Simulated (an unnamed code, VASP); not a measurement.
Two plane-wave programs on Ti2O

```xyz
3
Lattice="2.9194 0.0000 0.0000 -1.4597 2.5283 0.0000 0.0000 0.0000 4.7130" Properties=species:S:1:pos:R:3 pbc="T T T"
Ti    1.4597    0.8428    1.3137
Ti    0.0000    1.6855    3.3993
O     0.0000    0.0000    0.0000
```

Alike in both runs: task single point; functional r2SCAN; k mesh 18 × 18 × 10; occupations gaussian, width 0.1 eV; collinear spin.

|  | VASP | unnamed code |
| --- | --- | --- |
| version | VASP 6.6.1 | unnamed code |
| potentials or method | VASP PAW PBE potentials, release 64 (Ti_sv, O) | scalar-relativistic, plane waves, PAW |
| plane-wave cutoff (eV) | 520 | 500 |
| valence electrons in the cell | 30 | 30 |

```csv
,VASP,unnamed code,unnamed code less VASP
gap on the k mesh at the Fermi level (eV),none,none,-
pressure (GPa),10.1,9.0,-1.13
"traceless stress, the component that is largest in VASP (GPa)",5.25,5.20,-0.046
rms of the force components (eV/Å),0.475,0.494,+0.0193
net moment per atom (μB),0.00,0.00,0.000
```

VASP's potentials were made for PBE, not for r2SCAN. Atom by atom the forces differ by 0.019 eV/Å (rms over components). A gap of «none» marks a metal or a gap that the smearing closes. The unnamed code's warnings: seeded moment not kept, stability check not made.

Time and hardware:

- unnamed code: 268 s of wall time on 1 thread of an Intel Xeon at 2.5 GHz (Skylake/Cascade Lake), started by `dft run input.yaml --threads 1 --pin off --max-ram 2560MiB --backend cpu --events-out ev --progress --plain --runs-dir out`.

Each run was timed once on a host shared with other jobs, which can slow it. A run may also have computed things that aren't shown. The unnamed code was a development build.
